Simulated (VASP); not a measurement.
# SrO (Fm-3m) in VASP: single point with PBE

Aim: the single point of SrO with PBE.

All numbers are computed with VASP 6.6.1; they aren't measurements. Logs are shortened: lines on timing, memory, paths and dates and some standing lists are left out, and cuts for length are marked.

### Step 1. The cell of the first run

Symmetry: Fm-3m, No. 225, cubic system. Conventional cell: a = 5.133 Å, b = 5.133 Å, c = 5.133 Å, α = 90.00°, β = 90.00°, γ = 90.00°. Within 3.4 Å of Sr (site symmetry m-3m) lie 6 O at 2.57 Å. Within 3.4 Å of O (site symmetry m-3m) lie 6 Sr at 2.57 Å.

### Step 2. Single point, PBE

Input file INCAR:

```
PREC = Accurate
ENCUT = 600
EDIFF = 1E-6
ISMEAR = 0
SIGMA = 0.02
LREAL = False
LASPH = True
NELM = 120
ALGO = Normal
ISIF = 2
LWAVE = False
LCHARG = False
GGA = PE
NBANDS = 15
GGA_COMPAT = False
```

Input file KPOINTS:

```
Automatic mesh
0
Gamma
  10 10 10
```

Input file POSCAR:

```
SrO
1.0
    0.0000000000      2.5663000000      2.5663000000
    2.5663000000      0.0000000000      2.5663000000
    2.5663000000      2.5663000000      0.0000000000
Sr O
1 1
Direct
    0.5000000000      0.5000000000      0.5000000000
    0.0000000000      0.0000000000      0.0000000000
```

Potentials or basis: VASP PAW PBE potentials, release 64 (Sr_sv, O).

Launch:

```
> cat potpaw_PBE.64/Sr_sv/POTCAR potpaw_PBE.64/O/POTCAR > POTCAR
> mpirun -np 1 vasp_std > vasp.out
```

OUTCAR:

```text
PREC = Accurate
   ENCUT = 600
   EDIFF = 1E-6
   ISMEAR = 0
   LREAL = False
   LASPH = True
   NELM = 120
   ISIF = 2
   GGA = PE

 ion  position               nearest neighbor table
   1  0.500  0.500  0.500-   2 2.57   2 2.57   2 2.57   2 2.57   2 2.57   2 2.57
   2  0.000  0.000  0.000-   1 2.57   1 2.57   1 2.57   1 2.57   1 2.57   1 2.57

  LATTYP: Found a face centered cubic cell.
 ALAT       =     5.1326000000

  Lattice vectors:

 A1 = (   0.0000000000,   2.5663000000,   2.5663000000)
 A2 = (   2.5663000000,   0.0000000000,   2.5663000000)
 A3 = (   2.5663000000,   2.5663000000,   0.0000000000)

Analysis of symmetry for initial positions (statically):
=====================================================================
 Subroutine PRICEL returns:
 Original cell was already a primitive cell.

 Routine SETGRP: Setting up the symmetry group for a
 face centered cubic supercell.

 Subroutine GETGRP returns: Found 48 space group operations
 (whereof 48 operations were pure point group operations)
 out of a pool of 48 trial point group operations.

The static configuration has the point symmetry O_h .

Analysis of symmetry for dynamics (positions and initial velocities):
=====================================================================
 Subroutine PRICEL returns:
 Original cell was already a primitive cell.

 Routine SETGRP: Setting up the symmetry group for a
 face centered cubic supercell.

 Subroutine GETGRP returns: Found 48 space group operations
 (whereof 48 operations were pure point group operations)
 out of a pool of 48 trial point group operations.

The dynamic configuration has the point symmetry O_h .

 Subroutine INISYM returns: Found 48 space group operations
 (whereof 48 operations are pure point group operations),
 and found     1 'primitive' translations

----------------------------------------------------------------------------------------

                                     Primitive cell

  volume of cell :      33.8028

  direct lattice vectors                    reciprocal lattice vectors
     0.000000000  2.566300000  2.566300000    -0.194833028  0.194833028  0.194833028
     2.566300000  0.000000000  2.566300000     0.194833028 -0.194833028  0.194833028
     2.566300000  2.566300000  0.000000000     0.194833028  0.194833028 -0.194833028

  length of vectors
     3.629296265  3.629296265  3.629296265     0.337460704  0.337460704  0.337460704

  position of ions in fractional coordinates (direct lattice)
     0.500000000  0.500000000  0.500000000
     0.000000000  0.000000000  0.000000000

  ion indices of the primitive-cell ions
[... 88 lines left out ...]
   EMIN   =  10.00;   EMAX   =-10.00  energy-range for DOS
   EFERMI =   0.00;   METHOD = LEGACY
   ISMEAR =     0;   SIGMA  =   0.02  broadening in eV -4-tet -1-fermi 0-gaus
   EFERMI_NEDOS =   21; number of points for ismear=-14 and -15
   IALGO  =     38    algorithm
   IMIX   =      4    mixing-type and parameters
     AMIX     =   0.40;   BMIX     =  1.00
     AMIX_MAG =   1.60;   BMIX_MAG =  1.00
  volume/ion in A,a.u.               =      16.90       114.06
  Fermi-wavevector in a.u.,A,eV,Ry     =   1.275843  2.410995 22.147245  1.627777
  Thomas-Fermi vector in A             =   2.408533
   LORBIT       =      0    0 simple, 1 ext, 2 COOP (PROOUT), +10 PAW based schemes
   GGA     = PE    functional components
   LHFCALC =     F    Hartree Fock is set to
   AEXX    =    0.0000 exact exchange contribution
   IVDW    =     0    specifies the selected vdW correction
   LEPSILON=     F    determine dielectric tensor
   LRPA    =     F    only Hartree local field effects (RPA)
 non-spin polarized calculation
 Gauss-broadening in eV      SIGMA  =   0.02
  energy-cutoff  :      600.00
  volume of cell :       33.80
 maximum number of plane-waves:      1158
 NGX is ok and might be reduce to    30

 number of electron      15.9999997 magnetization

 Free energy of the ion-electron system (eV)
  ---------------------------------------------------
  ext. energy  EPLUGINS =         0.00000000
  ---------------------------------------------------
  free energy    TOTEN  =       -12.03875599 eV

  energy without entropy =      -12.03875599  energy(sigma->0) =      -12.03875599

 E-fermi :   1.9098     XC(G=0): -10.0522

 val. band max:        1.6880274506   @ k =   0.0000   0.0000   0.0000
 cond. band min:       4.9508471812   @ k =   0.5000   0.5000   0.0000
 fundamental gap:      3.2628197306
 Fermi energy:         1.9097815630

 k-point     1 :       0.0000    0.0000    0.0000
  band No.  band energies     occupation
      1     -30.6809      2.00000
      2     -13.4091      2.00000
      3     -12.3130      2.00000
      4     -12.3130      2.00000
      5     -12.3130      2.00000
      6       1.6880      2.00000
      7       1.6880      2.00000
      8       1.6880      2.00000
      9       5.7117      0.00000
     10       7.9119      0.00000
     11       7.9119      0.00000
     12       7.9119      0.00000
     13      10.0915      0.00000
     14      10.0915      0.00000
[... 401 lines left out ...]
      2     -14.1614      2.00000
      3     -12.6669      2.00000
      4     -12.5951      2.00000
      5     -12.0951      2.00000
      6       0.6268      2.00000
      7       1.3809      2.00000
      8       1.4571      2.00000
      9       5.6335      0.00000
     10       8.9135      0.00000
     11      11.2324      0.00000
     12      11.4128      0.00000
     13      11.8821      0.00000
     14      12.7691      0.00000
     15      17.2527      0.00000

 [... further k-points ...]

------------------------ aborting loop because EDIFF is reached ----------------------------------------

  FORCE on cell =-STRESS in cart. coord.  units (eV):
  Direction    XX          YY          ZZ          XY          YZ          ZX
  --------------------------------------------------------------------------------------
  -------------------------------------------------------------------------------------
  Total        0.8087019      0.8087019      0.8087019      0.0000000      0.0000000      0.0000000
  in kB       38.3307020     38.3307020     38.3307020      0.0000000      0.0000000      0.0000000
  external PRESSURE =      38.3307020 kB  Pullay stress =       0.0000000 kB

 VOLUME and BASIS-vectors are now :
 -----------------------------------------------------------------------------
  energy-cutoff  :      600.00
  volume of cell :       33.80
      direct lattice vectors                 reciprocal lattice vectors
     0.000000000  2.566300000  2.566300000    -0.194833028  0.194833028  0.194833028
     2.566300000  0.000000000  2.566300000     0.194833028 -0.194833028  0.194833028
     2.566300000  2.566300000  0.000000000     0.194833028  0.194833028 -0.194833028

 POSITION                                       TOTAL-FORCE (eV/Angst)
 -----------------------------------------------------------------------------------
      2.56630      2.56630      2.56630         0.000000      0.000000      0.000000
      0.00000      0.00000      0.00000        -0.000000      0.000000     -0.000000
 -----------------------------------------------------------------------------------
    total drift:                               -0.000000      0.000000      0.000000

  FREE ENERGIE OF THE ION-ELECTRON SYSTEM (eV)
  ---------------------------------------------------
  free  energy   TOTEN  =       -12.0387559869 eV

  energy  without entropy=      -12.0387559869  energy(sigma->0) =      -12.03875599
```

It took 51 s on 1 thread of Intel Xeon 8481C, shared host; peak memory 0.18 GiB.

Results:

* Free energy: -12.0388 eV
* Pressure: 3.8 GPa
* Band gap on the k mesh: 3.26 eV (least direct gap 3.35 eV)

Caveat: the cell stands under pressure. A k mesh can miss the band edges.
